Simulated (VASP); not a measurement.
A run of VASP 6.6.1 is set up as follows.

The input INCAR:

```
SYSTEM = MoSe2
  PREC = Accurate
  ENCUT = 400
  EDIFF = 1E-6
  ISMEAR = 0
  SIGMA = 0.02
  LREAL = .False.
  LASPH = .True.
  NELM = 120
  ALGO = Normal
  ISIF = 2
  LWAVE = .False.
  LCHARG = .False.
  LDIPOL = .True.
  IDIPOL = 3
  DIPOL = 0.5 0.5 0.500
  GGA = PE
  IVDW = 12
  NBANDS = 20
  GGA_COMPAT = .False.
  NELMDL = -8
```

File KPOINTS:

```
Automatic mesh
0
Gamma
  9 9 1
  0 0 0
```

Contents of POSCAR:

```
MoSe2
1.0
    3.2820000000      0.0000000000      0.0000000000
   -1.6410000000      2.8422953752      0.0000000000
    0.0000000000      0.0000000000     32.6832869434
Se Mo
2 1
Direct
    0.3333333333      0.6666666667      0.4478518402
    0.3333333333      0.6666666667      0.5521253181
    0.0000000000      0.0000000000      0.4999876323
```

Potentials or basis: VASP PAW PBE potentials, release 64 (Se, Mo_sv).

Command:

```console
$ cat potpaw_PBE.64/Se/POTCAR potpaw_PBE.64/Mo_sv/POTCAR > POTCAR
$ mpirun -np 1 vasp_std > vasp.out
```

Estimate the largest force.

0.421 eV/Å.

What does it give for the band gap on the k mesh?

1.54 eV (least direct gap 1.59 eV).

Forces in eV/Å, atoms in the order of the input:
```
Se   0.000  0.000  0.421
Se   0.000  0.000 -0.421
Mo   0.000  0.000  0.000
```

Timing: the PBE+D3(BJ) single point behind this (3 atoms in its input) took 84 s on one MPI rank of Intel Xeon Platinum 8259CL (Skylake/Cascade Lake). The host was shared with other jobs, which can slow a run.
